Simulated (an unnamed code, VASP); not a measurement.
**CuO: VASP beside the unnamed code**

```
CELL_PARAMETERS angstrom
2.08721 -2.07606 0.16528
2.08721 2.07606 0.16528
-0.41249 0.00000 5.20160
ATOMIC_POSITIONS crystal
Cu 0.00000 0.50000 0.00000
Cu 0.50000 0.00000 0.50000
O 0.50004 0.49996 0.25000
O 0.49996 0.50004 0.75000
```

Alike in both runs: task single point; functional PBE; k mesh 5 × 5 × 3; occupations gaussian, width 0.05 eV; collinear spin; Hubbard terms Cu d U = 4.0 eV.

```csv
,VASP,unnamed code
version,VASP 6.6.1,unnamed code
potentials or method,"VASP PAW PBE potentials, release 64 (Cu, O)","scalar-relativistic, plane waves, PAW"
plane-wave cutoff (eV),520,420
valence electrons in the cell,34,50
```

VASP gave:

| Property | Result |
| --- | --- |
| gap on the k mesh at the Fermi level (eV) | 0.56 |
| least direct gap on the mesh (eV) | 0.83 |
| pressure (GPa) | -3.0 |
| traceless stress, the component that is largest in VASP (GPa) | -0.07 |
| net moment per atom (μB) | 0.00 |
| size of the moment on the site where the two differ most (μB) | 0.58 |

Problem. Which values does the unnamed code return?

Solution. gap on the k mesh at the Fermi level (eV): 0.28; least direct gap on the mesh (eV): 0.51; pressure (GPa): -0.4; traceless stress, the component that is largest in VASP (GPa): 0.39; net moment per atom (μB): 0.00; size of the moment on the site where the two differ most (μB): 0.54.

Site moments also hang on the region over which each program counts them. The programs project onto different local orbitals, so the same U acts differently, and such runs can settle in different states. VASP's potentials hold 34 valence electrons a cell and the unnamed code's 50, so a difference there can come from the potentials and not from the codes.

The k mesh is coarse, so the values compare programs but aren't converged.

Time and hardware:

|  | VASP | unnamed code |
| --- | --- | --- |
| wall time | not given | 3.6 s |
| run on | 1 core | 4 threads |
| processor | Intel Xeon Platinum 8488C (Sapphire Rapids) | Arm Neoverse V2 |
| launch command | `mpirun -np 1 vasp_std > vasp.out` | `dft run input.yaml --threads 4 --pin off --max-ram 10240MiB --backend cpu --events-out ev --progress --plain --runs-dir out` |

Each time is that of a single run on a shared host, so it is rough. A time includes anything else that the run computed. The unnamed code was a development build. These times show the scale of the cost.
